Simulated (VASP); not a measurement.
A run of VASP 6.6.1:

The input INCAR:

```
SYSTEM = K
PREC = Accurate
ENCUT = 500
EDIFF = 1E-6
ISMEAR = 0
SIGMA = 0.1
LREAL = .False.
LASPH = .True.
NELM = 120
ALGO = Normal
ISIF = 2
LWAVE = .False.
LCHARG = .False.
GGA = PS
NBANDS = 16
GGA_COMPAT = .False.
```

Contents of KPOINTS:

```
regular mesh
0
Gamma
  5 5 5
  0 0 0
```

Contents of POSCAR:

```
K
1.0
    0.0000000000      4.7061671621      4.7061671621
    4.7061671621      0.0000000000      4.7061671621
    4.7061671621      4.7061671621      0.0000000000
K
2
Direct
    0.0000000000      0.0000000000      0.0000000000
    0.2500000000      0.2500000000      0.2500000000
```

Potentials or basis: VASP PAW PBE potentials, release 64 (K_sv).

Command:

```sh
$ cat potpaw_PBE.64/K_sv/POTCAR > POTCAR
$ mpirun -np 1 vasp_std > vasp.out
```

Hardware: 1 thread of Intel Xeon 8481C, on a shared host.

**Question.** Estimate the wall time of this run.

**Answer.** Run time: 56 s on 1 thread of Intel Xeon 8481C (shared host), peak memory 0.32 GiB. Counts: scf iterations 12, k points 10.
